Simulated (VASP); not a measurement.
Input of a VASP 6.6.1 run:

INCAR

```
SYSTEM = Fe
  ALGO = Normal
  EDIFF = 1E-7
  ENCUT = 520
  GGA = PE
  ISIF = 2
  ISMEAR = 0
  LASPH = .TRUE.
  LCHARG = .FALSE.
  LREAL = .FALSE.
  LWAVE = .FALSE.
  NBANDS = 15
  NELM = 60
  PREC = Accurate
  SIGMA = 0.05
```

KPOINTS

```
k-points
0
G
  18 18 10
  0 0 0
```

POSCAR

```
Fe
1.0
    2.5248651795      0.0000000000      0.0000000000
   -1.2624325897      2.1865973866      0.0000000000
    0.0000000000      0.0000000000      4.3740008733
Fe
2
Direct
    0.3333333333      0.6666666667      0.7500000000
    0.6666666667      0.3333333333      0.2500000000
```

Potentials or basis: VASP PAW PBE potentials, release 64 (Fe).

Command:

```console
$ cat potpaw_PBE.64/Fe/POTCAR > POTCAR
$ mpirun -np 1 vasp_std > vasp.out
```

(1) What does it give for the pressure?

(2) Predict the band gap on the k mesh.

Answers

(1) -31.8 GPa.

(2) zero (bands 8 and 9 overlap by 1.30 eV).

Caveat: the cell stands under tension; the run has no spin polarisation.

The PBE single point behind this (2 atoms in its input) took 29 s on one MPI rank of Intel Xeon 6975P-C (Granite Rapids). The host was shared with other jobs.
